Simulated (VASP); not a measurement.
H2SO3, 18 atoms in the cell. The cell holds a disordered packing, 18 atoms: a = 7.402 Å, b = 7.402 Å, c = 7.402 Å, α = 90.00°, β = 90.00°, γ = 90.00°. 

| Quantity | Value |
| --- | --- |
| Program | VASP 6.6.1 |
| Task | single point |
| Functional | r2SCAN |
| Dispersion | D3(BJ) |
| Potentials or basis | VASP PAW PBE potentials, release 64 (S, O, H) |
| Cutoff | 580 eV |
| k mesh | 1 × 1 × 1 |
| Occupations | fermi-dirac, width 0.02 eV |
| Spin | no spin polarisation |
| Dipole correction | no |
| Further INCAR settings | ALGO = Normal; EDIFF = 1e-06; NBANDS = 54 |

Potentials or basis: VASP PAW PBE potentials, release 64 (S, O, H).

Command:

```bash
$ cat potpaw_PBE.64/S/POTCAR potpaw_PBE.64/O/POTCAR potpaw_PBE.64/H/POTCAR > POTCAR
$ cp INCAR.step1 INCAR
$ mpirun -np 1 vasp_gam > vasp.out
$ cp INCAR.step2 INCAR
$ mpirun -np 1 vasp_gam > vasp.out
```

Hardware: 1 thread of Intel Xeon 8481C, on a shared host.

How long does it take, and how much memory?

Wall time 3.7 min on 1 thread of Intel Xeon 8481C, with other jobs on the host, peak memory 0.54 GiB. Counts: k points 1.
